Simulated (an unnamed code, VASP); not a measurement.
## Two plane-wave programs on Cr

```xyz
2
Lattice="0.0000 2.8420 2.8420 2.8420 0.0000 2.8420 2.8420 2.8420 0.0000" Properties=species:S:1:pos:R:3 pbc="T T T"
Cr    0.7105    0.7105    0.7105
Cr    4.9735    4.9735    4.9735
```

Alike in both runs: functional r2SCAN; k mesh 11 × 11 × 11; occupations fermi-dirac, width 0.05 eV; collinear spin.

The unnamed code relaxed the structure, and its values are those at the end. VASP's run is a single point on that final structure, the one shown.

|  | VASP | unnamed code |
| --- | --- | --- |
| version | VASP 6.6.1 | unnamed code |
| potentials or method | VASP PAW PBE potentials, release 64 (Cr_pv) | plane waves (500 eV) with PAW, scalar-relativistic |
| plane-wave cutoff (eV) | 520 | 500 |
| valence electrons in the cell | 24 | 28 |

The unnamed code gave:

| Quantity | Value |
| --- | --- |
| pressure (GPa) | 0.0 |
| net moment per atom (μB) | 0.00 |
| size of the moment on the site where the two differ most (μB) | 3.40 |

Question: Which values does VASP return?

Answer: Pressure (GPa): 0.1; net moment per atom (μB): 0.00; size of the moment on the site where the two differ most (μB): 3.65.

VASP's potentials were made for PBE, not for r2SCAN. Site moments also hang on the region over which each program counts them. VASP's potentials hold 24 valence electrons a cell and the unnamed code's 28, so a difference there can come from the potentials and not from the codes.

How long it took:

|  | unnamed code | VASP |
| --- | --- | --- |
| wall time | 177 s | not given |
| run on | 1 thread | 1 core |
| processor | Intel Xeon Platinum 8259CL (Skylake/Cascade Lake) | AMD EPYC 9R45 (Zen 5) |
| launch command | `dft run input.yaml --threads 1 --pin off --max-ram 3584MiB --backend cpu --events-out ev --progress --plain --runs-dir out` | `mpirun -np 1 vasp_std > vasp.out` |

Each run was timed once on a shared host, so it is rough. The unnamed code's time covers its whole relaxation, of 6 steps. The unnamed code was a development build. These times show the scale of the cost.
